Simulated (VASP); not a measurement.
# ZnSb2C (P3m1) in VASP: notebook

Aim: see how the results for ZnSb2C move with the level of theory and the settings. Levels: PBE, HSE06. Tasks: single point.

All numbers are computed with VASP 6.6.1; they aren't measurements. Logs are shortened: lines on timing, memory, paths and dates and some standing lists are left out, and cuts for length are marked.

### 1 The cell of the first run

It takes space group P3m1 (No. 156, trigonal). The conventional cell has a = 3.893 Å, b = 3.893 Å, c = 6.696 Å, α = 90.00°, β = 90.00°, γ = 120.00°. Within 3.3 Å of Zn (site symmetry 3m) lie 4 Sb at 2.54 to 2.60 Å. C (site symmetry 3m) has 4 Sb at 2.19 to 2.36 Å within 2.9 Å. Within 3.1 Å of Sb (site symmetry 3m) lie 3 C at 2.36 Å and 1 Zn at 2.60 Å. Sb (site symmetry 3m) has 1 C at 2.19 Å and 3 Zn at 2.54 Å within 2.9 Å.

### 2 Single point, PBE

INCAR reads:

```
PREC     = Accurate       # precision mode
ENCUT    = 520            # plane-wave cutoff, eV
EDIFF    = 1E-6           # SCF threshold, eV
ISMEAR   = -1             # smearing method
SIGMA    = 0.02           # smearing width, eV
LREAL    = False          # projectors in reciprocal space
LASPH    = True           # aspherical terms in the spheres
NELM     = 100            # most SCF steps
ALGO     = Normal         # electronic algorithm
ISIF     = 2              # what is computed and relaxed
LWAVE    = False          # write WAVECAR
LCHARG   = False          # write CHGCAR
GGA      = PE             # functional
NBANDS   = 21             # bands
```

KPOINTS reads:

```
regular mesh
0
Gamma
  6 6 4
```

POSCAR reads:

```
ZnSb2C
1.0
    3.8930571189      0.0000000000      0.0000000000
   -1.9465285594      3.3714863633      0.0000000000
    0.0000000000      0.0000000000      6.6959902964
Zn C Sb
1 1 2
Direct
    0.3333333333      0.6666666667      0.0095565450
    0.6666666667      0.3333333333      0.5078208581
    0.3333333333      0.6666666667      0.3981606298
    0.6666666667      0.3333333333      0.8344619671
```

Potentials or basis: VASP PAW PBE potentials, release 64 (Zn, C, Sb).

Command:

```
cat potpaw_PBE.64/Zn/POTCAR potpaw_PBE.64/C/POTCAR potpaw_PBE.64/Sb/POTCAR > POTCAR
mpirun -np 1 vasp_std > vasp.out
```

OUTCAR:

```text
PREC = Accurate
   ENCUT = 520
   EDIFF = 1E-6
   ISMEAR = -1
   LREAL = False
   LASPH = True
   NELM = 100
   ISIF = 2
   GGA = PE

 ion  position               nearest neighbor table
   1  0.333  0.667  0.010-   4 2.54   4 2.54   4 2.54   3 2.60
   2  0.667  0.333  0.508-   4 2.19   3 2.36   3 2.36   3 2.36
   3  0.333  0.667  0.398-   2 2.36   2 2.36   2 2.36   1 2.60   4 3.69   4 3.69   4 3.69
   4  0.667  0.333  0.834-   2 2.19   1 2.54   1 2.54   1 2.54   3 3.69   3 3.69   3 3.69

  LATTYP: Found a hexagonal cell.
 ALAT       =     3.8930571189
 C/A-ratio  =     1.7199825463

  Lattice vectors:

 A1 = (   3.8930571189,   0.0000000000,   0.0000000000)
 A2 = (  -1.9465285594,   3.3714863633,   0.0000000000)
 A3 = (   0.0000000000,   0.0000000000,   6.6959902964)

Analysis of symmetry for initial positions (statically):
=====================================================================
 Subroutine PRICEL returns:
 Original cell was already a primitive cell.

 Routine SETGRP: Setting up the symmetry group for a
 hexagonal supercell.

 Subroutine GETGRP returns: Found  6 space group operations
 (whereof  6 operations were pure point group operations)
 out of a pool of 24 trial point group operations.

The static configuration has the point symmetry C_3v.

Analysis of symmetry for dynamics (positions and initial velocities):
=====================================================================
 Subroutine PRICEL returns:
 Original cell was already a primitive cell.

 Routine SETGRP: Setting up the symmetry group for a
 hexagonal supercell.

 Subroutine GETGRP returns: Found  6 space group operations
 (whereof  6 operations were pure point group operations)
 out of a pool of 24 trial point group operations.

The dynamic configuration has the point symmetry C_3v.

 Subroutine INISYM returns: Found  6 space group operations
 (whereof  6 operations are pure point group operations),
 and found     1 'primitive' translations

----------------------------------------------------------------------------------------

                                     Primitive cell

  volume of cell :      87.8875

  direct lattice vectors                    reciprocal lattice vectors
     3.893057119  0.000000000  0.000000000     0.256867539  0.148302543  0.000000000
    -1.946528559  3.371486363  0.000000000     0.000000000  0.296605085  0.000000000
     0.000000000  0.000000000  6.695990296     0.000000000  0.000000000  0.149343108

  length of vectors
     3.893057119  3.893057119  6.695990296     0.296605085  0.296605085  0.149343108

  position of ions in fractional coordinates (direct lattice)
     0.333333333  0.666666667  0.009556545
     0.666666667  0.333333333  0.507820858
     0.333333333  0.666666667  0.398160630
     0.666666667  0.333333333  0.834461967

  ion indices of the primitive-cell ions
   primitive index   ion index
                 1           1
                 2           2
                 3           3
                 4           4

----------------------------------------------------------------------------------------

 KPOINTS: regular mesh

Automatic generation of k-mesh.
 Grid dimensions read from file:
 generate k-points for:    6    6    4

 Generating k-lattice:

  Cartesian coordinates                     Fractional coordinates (reciprocal lattice)
     0.042811256  0.024717090  0.000000000     0.166666667  0.000000000  0.000000000
     0.000000000  0.049434181  0.000000000     0.000000000  0.166666667  0.000000000
     0.000000000  0.000000000  0.037335777     0.000000000  0.000000000  0.250000000

  Length of vectors
     0.049434181  0.049434181  0.037335777

  Shift w.r.t. Gamma in fractional coordinates (k-lattice)
     0.000000000  0.000000000  0.000000000

 Subroutine IBZKPT returns following result:
 ===========================================

 Found     24 irreducible k-points:

 Following reciprocal coordinates:
            Coordinates               Weight
  0.000000  0.000000  0.000000      1.000000
  0.166667  0.000000  0.000000      6.000000
  0.333333 -0.000000  0.000000      6.000000
  0.500000  0.000000  0.000000      3.000000
  0.166667  0.166667  0.000000      6.000000
  0.333333  0.166667  0.000000     12.000000
[... 16 lines left out ...]
  0.333333  0.166667  0.500000     12.000000
  0.333333  0.333333  0.500000      2.000000
   k-points           NKPTS =     24   k-points in BZ     NKDIM =     24   number of bands    NBANDS=     21
   number of dos      NEDOS =    301   number of ions     NIONS =      4
   total plane-waves  NPLWV =  45000
   dimension x,y,z NGX =    30 NGY =   30 NGZ =   50
   dimension x,y,z NGXF=    60 NGYF=   60 NGZF=  100
   ions per type =               1   1   2
   NGX,Y,Z   is equivalent  to a cutoff of  12.81, 12.81, 12.41 a.u.
   NGXF,Y,Z  is equivalent  to a cutoff of  25.62, 25.62, 24.83 a.u.
 SYSTEM =  unknown system
   PREC   = accura    normal or accurate (medium, high low for compatibility)
   ISTART =      0    job   : 0-new  1-cont  2-samecut
   ICHARG =      2    charge: 1-file 2-atom 10-const
   ISPIN  =      1    spin polarized calculation?
   LNONCOLLINEAR =      F non collinear calculations
   LSORBIT =      F    spin-orbit coupling
   LASPH  =      T    aspherical Exc in radial PAW
   ENCUT  =  520.0 eV  38.22 Ry    6.18 a.u.   7.24  7.24 12.45*2*pi/ulx,y,z
   NELM   =    100;   NELMIN=  2; NELMDL= -5     # of ELM steps
   EDIFF  = 0.1E-05   stopping-criterion for ELM
   LREAL  =      F    real-space projection
   EDIFFG = 0.1E-04   stopping-criterion for IOM
   NSW    =      0    number of steps for IOM
   IBRION =     -1    ionic relax: 0-MD 1-quasi-New 2-CG
   NFREE  =      0    steps in history (QN), initial steepest desc. (CG)
   ISIF   =      2    stress and relaxation
   ISYM   =      2    0-nonsym 1-usesym 2-fastsym
   POTIM  = 0.5000    time-step for ionic-motion
   TEBEG  =    0.0;   TEEND  =   0.0 temperature during run
   PSTRESS=    0.0 pullay stress
   NELECT =      26.0000    total number of electrons
   NUPDOWN=      -1.0000    fix difference up-down
   EMIN   =  10.00;   EMAX   =-10.00  energy-range for DOS
   EFERMI =   0.00;   METHOD = LEGACY
   ISMEAR =    -1;   SIGMA  =   0.02  broadening in eV -4-tet -1-fermi 0-gaus
   EFERMI_NEDOS =   21; number of points for ismear=-14 and -15
   IALGO  =     38    algorithm
   IMIX   =      4    mixing-type and parameters
     AMIX     =   0.40;   BMIX     =  1.00
     AMIX_MAG =   1.60;   BMIX_MAG =  1.00
  volume/ion in A,a.u.               =      21.97       148.27
  Fermi-wavevector in a.u.,A,eV,Ry     =   1.090830  2.061369 16.189700  1.189909
  Thomas-Fermi vector in A             =   2.227062
   LORBIT       =      0    0 simple, 1 ext, 2 COOP (PROOUT), +10 PAW based schemes
   GGA     = PE    functional components
   LHFCALC =     F    Hartree Fock is set to
   AEXX    =    0.0000 exact exchange contribution
   IVDW    =     0    specifies the selected vdW correction
   LEPSILON=     F    determine dielectric tensor
   LRPA    =     F    only Hartree local field effects (RPA)
 non-spin polarized calculation
  energy-cutoff  :      520.00
  volume of cell :       87.89
 maximum number of plane-waves:      2379
 NGX is ok and might be reduce to    30
   NGX = 15   NGY = 15   NGZ = 25

 number of electron      26.0000011 magnetization

 Free energy of the ion-electron system (eV)
  ---------------------------------------------------
  ext. energy  EPLUGINS =         0.00000000
  ---------------------------------------------------
  free energy    TOTEN  =       -15.36983386 eV

  energy without entropy =      -15.36438866  energy(sigma->0) =      -15.36711126

 E-fermi :   5.7146     XC(G=0):  -9.7441

 val. band max:        5.6932998242   @ k =   0.3333  -0.0000   0.5000
 cond. band min:       5.7203421383   @ k =   0.0000   0.3333   0.2500
 fundamental gap:      0.0270423141
 Fermi energy:         5.7146445523

 k-point     1 :       0.0000    0.0000    0.0000
  band No.  band energies     occupation
      1      -7.9604      2.00000
      2      -4.7625      2.00000
      3      -2.1235      2.00000
      4      -1.8586      2.00000
      5      -1.8586      2.00000
      6      -1.7492      2.00000
[... 13 lines left out ...]
     20      11.9308      0.00000
     21      12.1690      0.00000

 k-point     2 :       0.1667    0.0000    0.0000
  band No.  band energies     occupation
      1      -7.6787      2.00000
      2      -4.5119      2.00000
      3      -2.1687      2.00000
      4      -1.8417      2.00000
      5      -1.8405      2.00000
      6      -1.7366      2.00000
[... 13 lines left out ...]
     20      12.4948      0.00000
     21      12.6421      0.00000

 k-point     3 :       0.3333   -0.0000    0.0000
  band No.  band energies     occupation
      1      -6.9165      2.00000
      2      -3.9871      2.00000
      3      -2.7478      2.00000
      4      -1.8235      2.00000
      5      -1.8173      2.00000
      6      -1.6648      2.00000
[... 13 lines left out ...]
     20      12.5091      0.00000
     21      13.2375      0.00000

 k-point     4 :       0.5000    0.0000    0.0000
  band No.  band energies     occupation
      1      -6.2823      2.00000
      2      -4.0526      2.00000
      3      -3.1320      2.00000
      4      -1.8301      2.00000
      5      -1.8132      2.00000
      6      -1.6525      2.00000
[... 13 lines left out ...]
     20      12.8717      0.00000
     21      13.3413      0.00000

 k-point     5 :       0.1667    0.1667    0.0000
  band No.  band energies     occupation
      1      -7.1494      2.00000
      2      -4.1093      2.00000
      3      -2.4914      2.00000
      4      -1.8369      2.00000
      5      -1.7863      2.00000
      6      -1.7338      2.00000
[... 13 lines left out ...]
     20      12.1984      0.00000
     21      12.5042      0.00000

 k-point     6 :       0.3333    0.1667    0.0000
  band No.  band energies     occupation
      1      -6.3288      2.00000
      2      -3.9530      2.00000
      3      -3.0689      2.00000
      4      -1.8482      2.00000
      5      -1.7753      2.00000
      6      -1.6862      2.00000
[... 13 lines left out ...]
     20      12.4619      0.00000
     21      13.0257      0.00000

 k-point     7 :       0.3333    0.3333    0.0000
  band No.  band energies     occupation
      1      -5.9095      2.00000
      2      -4.1704      2.00000
      3      -3.0720      2.00000
      4      -1.8659      2.00000
      5      -1.7282      2.00000
      6      -1.7032      2.00000
[... 13 lines left out ...]
     20      13.2636      0.00000
     21      13.5727      0.00000
[... 291 lines left out ...]
      1      -6.8281      2.00000
      2      -4.4161      2.00000
      3      -2.4717      2.00000
      4      -1.8224      2.00000
      5      -1.8160      2.00000
      6      -1.6754      2.00000
[... 13 lines left out ...]
     20      13.0949      0.00000
     21      13.1411      0.00000

 k-point    21 :       0.5000    0.0000    0.5000
  band No.  band energies     occupation
      1      -6.2239      2.00000
      2      -4.1537      2.00000
      3      -3.0758      2.00000
      4      -1.8200      2.00000
      5      -1.8200      2.00000
      6      -1.7398      2.00000
[... 13 lines left out ...]
     20      13.0660      0.00000
     21      13.1080      0.00000

 k-point    22 :       0.1667    0.1667    0.5000
  band No.  band energies     occupation
      1      -7.0540      2.00000
      2      -4.5909      2.00000
      3      -2.2658      2.00000
      4      -1.8386      2.00000
      5      -1.7981      2.00000
      6      -1.7164      2.00000
[... 13 lines left out ...]
     20      11.9013      0.00000
     21      12.8966      0.00000

 k-point    23 :       0.3333    0.1667    0.5000
  band No.  band energies     occupation
      1      -6.2659      2.00000
      2      -4.1166      2.00000
      3      -2.9688      2.00000
      4      -1.8611      2.00000
      5      -1.7602      2.00000
      6      -1.7226      2.00000
[... 13 lines left out ...]
     20      11.4921      0.00000
     21      13.4249      0.00000

 k-point    24 :       0.3333    0.3333    0.5000
  band No.  band energies     occupation
      1      -5.8805      2.00000
      2      -4.0863      2.00000
      3      -3.1578      2.00000
      4      -1.8905      2.00000
      5      -1.7415      2.00000
      6      -1.7039      2.00000
[... 13 lines left out ...]
     20      12.8608      0.00000
     21      13.9576      0.00000

------------------------ aborting loop because EDIFF is reached ----------------------------------------

  FORCE on cell =-STRESS in cart. coord.  units (eV):
  Direction    XX          YY          ZZ          XY          YZ          ZX
  --------------------------------------------------------------------------------------
  -------------------------------------------------------------------------------------
  Total        0.7942931      0.7942931      1.4038953      0.0000000      0.0000000      0.0000000
  in kB       14.4798599     14.4798599     25.5928301      0.0000000      0.0000000      0.0000000
  external PRESSURE =      18.1841833 kB  Pullay stress =       0.0000000 kB

 VOLUME and BASIS-vectors are now :
 -----------------------------------------------------------------------------
  energy-cutoff  :      520.00
  volume of cell :       87.89
      direct lattice vectors                 reciprocal lattice vectors
     3.893057119  0.000000000  0.000000000     0.256867539  0.148302543  0.000000000
    -1.946528559  3.371486363  0.000000000     0.000000000  0.296605085  0.000000000
     0.000000000  0.000000000  6.695990296     0.000000000  0.000000000  0.149343108

 POSITION                                       TOTAL-FORCE (eV/Angst)
 -----------------------------------------------------------------------------------
     -0.00000      2.24766      0.06399         0.000000     -0.000000      0.165127
      1.94653      1.12383      3.40036         0.000000      0.000000     -0.157349
     -0.00000      2.24766      2.66608         0.000000      0.000000      0.119971
      1.94653      1.12383      5.58755        -0.000000      0.000000     -0.127748
 -----------------------------------------------------------------------------------
    total drift:                                0.000000      0.000000      0.001054

  FREE ENERGIE OF THE ION-ELECTRON SYSTEM (eV)
  ---------------------------------------------------
  free  energy   TOTEN  =       -15.3698338571 eV

  energy  without entropy=      -15.3643886579  energy(sigma->0) =      -15.36711126
```

It took 37 s on 1 thread of Intel Xeon Platinum 8559C (Emerald Rapids), shared host; peak memory 0.22 GiB.

Results:

| Quantity | Value |
| --- | --- |
| Free energy | -15.3698 eV |
| Pressure | 1.8 GPa |
| Largest force | 0.165 eV/Å |
| Band gap on the k mesh | zero (bands 13 and 14 overlap by 1.99 eV) |

Forces in eV/Å, atoms in the order of the input:
```
Zn   0.000  0.000  0.165
C    0.000  0.000 -0.157
Sb   0.000  0.000  0.120
Sb   0.000  0.000 -0.128
```

Levels at points of the mesh, in eV from the Fermi level:
```
           k point  band 11  band 12  band 13  band 14  band 15  band 16
(0.00, 0.00, 0.00)    -2.17    -0.79     1.73     1.73     2.15     2.41
(0.50, 0.00, 0.00)    -3.84    -2.94    -0.12    -0.11     2.66     3.33
(0.00, 0.00, 0.50)    -2.52    -1.17     1.27     1.27     2.76     2.94
(0.50, 0.00, 0.50)    -3.49    -2.07    -0.54    -0.18     1.28     2.64
```

Caveat: spin-orbit coupling is left out, which moves the levels of the heavy elements.

(Continued in part 2 of 2.)

The gap in the log of VASP goes by the Fermi energy; the results here count the filled bands.